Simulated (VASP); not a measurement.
Wanted: the native input for a VASP 6.6.1 run.

```
Task                   : electric field gradients
Functional             : PBEsol
Potentials or basis    : VASP PAW PBE potentials, release 64 (Pb_d)
Cutoff                 : 520 eV
k mesh                 : 14 × 14 × 8
Occupations            : fermi-dirac, width 0.08 eV
Spin                   : no spin polarisation
Dipole correction      : no
Further INCAR settings : ALGO = Normal; EDIFF = 1e-08; NBANDS = 21
```

The structure of Pb lies in POSCAR:

```
Pb
1.0
    3.5482533262      0.0000000000      0.0000000000
   -1.7741266631      3.0728775195      0.0000000000
    0.0000000000      0.0000000000      5.6996356773
Pb
2
Direct
    0.3333333333      0.6666666667      0.2500000000
    0.6666666667      0.3333333333      0.7500000000
```

This isn't the form of Pb at room conditions, which is fcc.

These files were run (other wordings do the same):

INCAR

```
SYSTEM = Pb
PREC = Accurate ; ENCUT = 520
EDIFF = 1E-8 ; ISMEAR = -1
SIGMA = 0.08 ; LREAL = .False.
LASPH = .True. ; NELM = 100
ALGO = Normal ; ISIF = 2
LWAVE = .False. ; LCHARG = .False.
GGA = PS ; LEFG = .True.
NBANDS = 21
```

KPOINTS

```
regular mesh
0
Gamma
  14 14 8
  0 0 0
```

Potentials or basis: VASP PAW PBE potentials, release 64 (Pb_d).

Command:

```sh
$ cat potpaw_PBE.64/Pb_d/POTCAR > POTCAR
$ mpirun -np 1 vasp_std > vasp.out
```

Results of the run:

```json
{
 "Pressure": "-1.7 GPa",
 "Band gap on the k mesh": "zero (bands 14 and 15 overlap by 6.99 eV)",
 "Largest electric field gradient by atom": "Pb -42.0 V/Å²"
}
```

Caveat: without QUAD_EFG the Cq values of the log hold for a quadrupole moment of 1 mb, not for the nuclei; the PAW data sets were made with another functional, which shifts forces and pressure a little; spin-orbit coupling is left out, which moves the levels of the heavy elements.

It took 96 s on 1 thread of Intel(R) Xeon(R) Platinum 8488C (Sapphire Rapids) (shared host), peak memory 0.26 GiB.
